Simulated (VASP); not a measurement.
Wanted: the native input for a VASP 6.6.1 run.

```
Task                   : single point
Functional             : PBEsol
Potentials or basis    : VASP PAW PBE potentials, release 64 (Ni)
Cutoff                 : 600 eV
k mesh                 : 20 × 20 × 20
Occupations            : gaussian, width 0.1 eV
Spin                   : collinear spin, ferromagnetic start
Starting moments       : [0.81] μB
Dipole correction      : no
Further INCAR settings : ALGO = Normal; EDIFF = 1e-06; NBANDS = 15
```

The structure of Ni lies in POSCAR:

```
Ni
1.0
    0.0000000000      1.7317592069      1.7317592069
    1.7317592069      0.0000000000      1.7317592069
    1.7317592069      1.7317592069      0.0000000000
Ni
1
Direct
    0.0000000000      0.0000000000      0.0000000000
```

The input as run:

INCAR

```
SYSTEM = Ni
PREC = Accurate
ENCUT = 600
EDIFF = 1E-6
ISMEAR = 0
SIGMA = 0.1
LREAL = .FALSE.
LASPH = .TRUE.
NELM = 200
ALGO = Normal
ISIF = 2
LWAVE = .FALSE.
LCHARG = .TRUE.
ISPIN = 2
MAGMOM = 0.81
LORBIT = 11
LMAXMIX = 4
GGA = PS
LELF = .TRUE.
LVHAR = .TRUE.
NBANDS = 15
GGA_COMPAT = .FALSE.
```

KPOINTS

```
regular mesh
0
G
  20 20 20
  0 0 0
```

Potentials or basis: VASP PAW PBE potentials, release 64 (Ni).

The run is started by

```bash
$ cat potpaw_PBE.64/Ni/POTCAR > POTCAR
$ mpirun -np 1 vasp_std > vasp.out
```

It gave:

```
Pressure                                              : -0.3 GPa
Net moment                                            : 0.62 μB per cell
Site moments                                          : Ni +0.63 μB
Valence electrons inside the program's atomic spheres : Ni 9.40
```

Caveat: the PAW data sets were made with another functional, which shifts forces and pressure a little.

It took 2 min on 1 thread of Intel Xeon 8481C, with other jobs on the host, peak memory 0.19 GiB.
